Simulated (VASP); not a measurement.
Rb4O, 5 atoms in the cell. The structure is cubic, space group I-43m (No. 217). The conventional cell has a = 8.625 Å, b = 8.625 Å, c = 8.625 Å, α = 90.00°, β = 90.00°, γ = 90.00°. Rb (site symmetry 3m) has 1 O at 2.55 Å within 3.4 Å. Within 3.4 Å of O (site symmetry -43m) lie 4 Rb at 2.55 Å. 

| Property | Result |
| --- | --- |
| Program | VASP 6.6.1 |
| Task | single point |
| Functional | PBE |
| Potentials or basis | VASP PAW PBE potentials, release 64 (Rb_sv, O) |
| Cutoff | 520 eV |
| k mesh | 6 × 6 × 6 |
| Occupations | gaussian, width 0.1 eV |
| Spin | no spin polarisation |
| Dipole correction | no |
| Further INCAR settings | ALGO = Normal; EDIFF = 1e-06; NBANDS = 29 |

Potentials or basis: VASP PAW PBE potentials, release 64 (Rb_sv, O).

Run with:

```bash
$ cat potpaw_PBE.64/Rb_sv/POTCAR potpaw_PBE.64/O/POTCAR > POTCAR
$ mpirun -np 1 vasp_std > vasp.out
```

Hardware: 1 thread of Intel(R) Xeon(R) Platinum 8488C (Sapphire Rapids), with other jobs on the host.

How long does it take, and how much memory?

Wall time 2.7 min on 1 thread of Intel(R) Xeon(R) Platinum 8488C (Sapphire Rapids), on a shared host, peak memory 0.48 GiB. Counts: scf iterations 16, k points 16.
